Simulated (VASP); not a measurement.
# Al14PO24 (a cell with a defect) in VASP: notebook, part 2 of 2

VASP 6.6.1.

### Step 4. Single point, PBE

File INCAR:

```
  PREC = Accurate
  ENCUT = 520
  EDIFF = 1E-6
  ISMEAR = -1
  SIGMA = 0.01
  LREAL = Auto
  LASPH = True
  NELM = 120
  ALGO = Normal
  ISIF = 2
  LWAVE = False
  LCHARG = False
  GGA = PE
  NELECT = 190.0
  NBANDS = 120
  GGA_COMPAT = False
```

File KPOINTS:

```
Automatic mesh
0
Gamma
  1 1 1
  0.25 0.25 0.25
```

File POSCAR:

```
Al14PO24
1.0
    2.4039417600      1.3879164200      4.3742070900
   -4.8078835200      2.7758328500      8.7484141900
    0.0000000000     -5.5516656900      8.7484141900
P Al O
1 14 24
Direct
    0.6660814272      0.3278986725      0.3331259260
    0.1555723589      0.0741262439      0.0668069667
    0.3583797692      0.1726027757      0.1737869201
    0.6514329769      0.3218965416      0.8243232877
    0.8495683162      0.4231118573      0.9312066611
    0.1462499060      0.0837738847      0.5647049433
    0.3543182827      0.1763186686      0.6737675137
    0.6397737980      0.8238745160      0.3279215829
    0.8501585557      0.9250242309      0.4279972887
    0.1208267411      0.5644427424      0.0935415585
    0.3430209825      0.6821788814      0.1734790613
    0.6516969020      0.8269077744      0.8206202176
    0.8589090644      0.9259649268      0.9225420946
    0.1722139414      0.5669941832      0.5675825970
    0.3578423628      0.6745704287      0.6835340917
    0.4447429974      0.0286018348      0.3738623676
    0.9254354212      0.1377184667      0.2864662266
    0.0321022614      0.3680898277      0.2201098954
    0.7529469607      0.2192367768      0.0280821041
    0.3220596035      0.2770928461      0.4542256579
    0.5660355081      0.4527857870      0.1450606288
    0.4493168128      0.0280726417      0.8707904845
    0.9483722892      0.1300325555      0.7667437577
    0.0532336426      0.3752427229      0.7211147141
    0.7515896143      0.2215194087      0.5172913401
    0.2538487130      0.2732008530      0.9705867531
    0.5106867907      0.4782348056      0.6474556640
    0.4385175054      0.5173512401      0.3683674762
    0.9460561039      0.6454335397      0.2593205396
    0.0586005259      0.8805833063      0.2221497203
    0.7461337372      0.7215632699      0.0307447736
    0.2487346364      0.7757702458      0.4721018722
    0.5518429102      0.9745541661      0.1243051528
    0.4399533183      0.5258439011      0.8890467618
    0.9385093326      0.6221338317      0.7886146634
    0.0582511965      0.8766146431      0.7203315345
    0.7584221073      0.7180449034      0.5278545701
    0.2554694875      0.7762945277      0.9704977826
    0.5552885528      0.9701633336      0.6253042743
```

Potentials or basis: VASP PAW PBE potentials, release 64 (P, Al, O).

On the command line:

```sh
cat potpaw_PBE.64/P/POTCAR potpaw_PBE.64/Al/POTCAR potpaw_PBE.64/O/POTCAR > POTCAR
mpirun -np 1 vasp_std > vasp.out
```

OUTCAR:

```text
PREC = Accurate
   ENCUT = 520
   EDIFF = 1E-6
   ISMEAR = -1
   LREAL = Auto
   LASPH = True
   NELM = 120
   ISIF = 2
   GGA = PE
   NELECT = 190.0

 ion  position               nearest neighbor table
   1  0.666  0.328  0.333-  20 1.67  18 1.72  25 1.75  28 1.75  17 1.80  21 1.80   7 2.76   3 2.81
                            11 2.87
   2  0.156  0.074  0.067-  30 1.85  22 1.85  19 1.86  26 1.95  33 1.98  17 2.18   3 2.68   5 2.79
                            13 2.81   9 2.89  11 3.21   7 3.21   3 3.26
   3  0.358  0.173  0.174-  19 1.86  18 1.86  16 1.87  33 1.94  26 1.99  17 2.00   2 2.68   8 2.80
                             4 2.80   1 2.81   6 3.21  10 3.21   2 3.26
   4  0.651  0.322  0.824-  27 1.82  23 1.87  26 1.88  24 1.97  19 1.98  34 2.06   5 2.69   3 2.80
                            15 2.81   7 2.82  13 3.24   5 3.27
   5  0.850  0.423  0.931-  35 1.87  26 1.87  21 1.93  34 1.94  19 1.98  24 2.03   4 2.69   2 2.79
                            14 2.91  10 2.92   4 3.27  12 3.30
   6  0.146  0.084  0.565-  16 1.85  25 1.87  36 1.94  23 1.95  39 2.03  20 2.11   7 2.68   9 2.82
                            13 2.87   3 3.21   7 3.24  15 3.32
[... 287 lines left out ...]
  band No.  band energies     occupation
      1     -14.7085      2.00000
      2     -13.2383      2.00000
      3     -12.8067      2.00000
      4     -12.7687      2.00000
      5     -12.4962      2.00000
      6     -12.4484      2.00000
[... 99 lines left out ...]
    106      14.8777      0.00000
    107      15.0308      0.00000
 [bands above 107 left out]

------------------------ aborting loop because EDIFF is reached ----------------------------------------

  FORCE on cell =-STRESS in cart. coord.  units (eV):
  Direction    XX          YY          ZZ          XY          YZ          ZX
  --------------------------------------------------------------------------------------
  -------------------------------------------------------------------------------------
  Total      -15.7192051    -19.3176512    -11.0571468      0.7387095      0.2749543     -0.9075695
  in kB      -71.9023896    -88.3623105    -50.5773209      3.3789863      1.2576888     -4.1513813
  external PRESSURE =     -70.2806737 kB  Pullay stress =       0.0000000 kB

 VOLUME and BASIS-vectors are now :
 -----------------------------------------------------------------------------
  energy-cutoff  :      520.00
  volume of cell :      350.27
      direct lattice vectors                 reciprocal lattice vectors
     2.403941760  1.387916420  4.374207090     0.207991728  0.120084080  0.076204287
    -4.807883520  2.775832850  8.748414190    -0.103995864  0.060042040  0.038102144
     0.000000000 -5.551665690  8.748414190    -0.000000000 -0.120084080  0.038102144

 POSITION                                       TOTAL-FORCE (eV/Angst)
 -----------------------------------------------------------------------------------
      0.02472     -0.01475      8.69650         0.007357      0.039168      0.008871
      0.01760      0.05079      1.91345        -0.010012      0.000940     -0.002270
      0.03167      0.01171      4.59799        -0.005026     -0.002433      0.005789
      0.01837     -2.77870     12.87711        -0.005160     -0.007613     -0.008738
      0.00804     -2.81613     15.56433         0.001574      0.008069      0.006692
     -0.05120     -2.69953      6.31289        -0.029008      0.009299     -0.004370
[... 31 lines left out ...]
     -3.11820     -2.87845     16.39914         0.001519      0.003409      0.006530
     -3.32955     -0.00777     16.38676        -0.003181      0.005648     -0.006261
 -----------------------------------------------------------------------------------
    total drift:                               -0.008906      0.000921      0.010291

  FREE ENERGIE OF THE ION-ELECTRON SYSTEM (eV)
  ---------------------------------------------------
  free  energy   TOTEN  =      -291.4619798500 eV

  energy  without entropy=     -291.4529436351  energy(sigma->0) =     -291.45746174
```

OSZICAR:

```text
N       E                     dE             d eps       ncg     rms          rms(c)
DAV:   1     0.104664308496E+04    0.10466E+04   -0.10136E+05   240   0.151E+03
DAV:   2    -0.245583518570E+03   -0.12922E+04   -0.12643E+04   288   0.323E+02
DAV:   3    -0.319519150043E+03   -0.73936E+02   -0.73475E+02   280   0.824E+01
[... 22 lines left out ...]
DAV:  26    -0.291461980730E+03    0.74747E-05   -0.35137E-04   280   0.256E-02    0.454E-02
DAV:  27    -0.291461982326E+03   -0.15958E-05   -0.10429E-04   296   0.140E-02    0.340E-02
DAV:  28    -0.291461981572E+03    0.75382E-06   -0.20848E-05   192   0.737E-03    0.301E-02
DAV:  29    -0.291461979832E+03    0.17408E-05   -0.15826E-05   152   0.469E-03    0.136E-02
DAV:  30    -0.291461979850E+03   -0.18397E-07   -0.37811E-06   144   0.303E-03
   1 F= -.29146198E+03 E0= -.29145746E+03  d E =-.903621E-02
```

stdout:

```text
POSCAR found type information on POSCAR P AlO
 POSCAR found :  3 types and      39 ions
 scaLAPACK will be used
 LDA part: xc-table for (Slater+PW92), standard interpolation
 POSCAR, INCAR and KPOINTS ok, starting setup
 FFT: planning ... GRIDC
 FFT: planning ... GRID_SOFT
 FFT: planning ... GRID
 WAVECAR not read
 entering main loop
 the old and the new charge density differ
 old charge density:   191.00000 new  190.00000
    0.363E+01
```

Run time: 5 min. Hardware: 1 thread of Intel Xeon 8481C, shared host; peak memory 0.54 GiB.

What came out:

```yaml
Free_energy: -291.4620 eV
Largest_force: 0.047 eV/Å
```

Forces in eV/Å, atoms in the order of the input:
```
P    0.007  0.039  0.009
Al  -0.010  0.001 -0.002
Al  -0.005 -0.002  0.006
Al  -0.005 -0.008 -0.009
Al   0.002  0.008  0.007
Al  -0.029  0.009 -0.004
Al  -0.006 -0.011  0.017
Al  -0.005 -0.002 -0.004
Al  -0.007  0.007  0.004
Al   0.010 -0.012 -0.001
Al   0.011  0.008  0.014
Al  -0.001 -0.014 -0.015
Al   0.006 -0.007  0.012
Al   0.019  0.006 -0.011
Al  -0.002  0.000  0.013
O    0.005  0.001 -0.002
O   -0.006  0.002  0.015
O    0.010  0.025 -0.004
O    0.002 -0.003  0.001
O   -0.002 -0.041 -0.022
O   -0.004 -0.001  0.015
O   -0.006  0.001  0.002
O    0.002 -0.011 -0.001
O   -0.005  0.000 -0.006
O    0.015  0.002 -0.008
O    0.000  0.002 -0.003
O    0.004  0.006  0.003
O   -0.004 -0.008 -0.008
O   -0.004 -0.007 -0.003
O    0.003  0.002 -0.002
O   -0.002  0.006 -0.008
O    0.000 -0.002  0.001
O    0.006 -0.011  0.000
O   -0.004  0.000 -0.008
O    0.001 -0.003  0.004
O    0.002  0.008  0.004
O    0.000  0.000 -0.003
O    0.002  0.003  0.007
O   -0.003  0.006 -0.006
```

Caveat: the k points lie up to 1.22 Å⁻¹ apart, too coarse for converged energies, forces and pressures; the cell carries a net charge on a neutralising background, which shifts energy and pressure; the cell is charged against a uniform background, so pressure and absolute levels hang on convention.
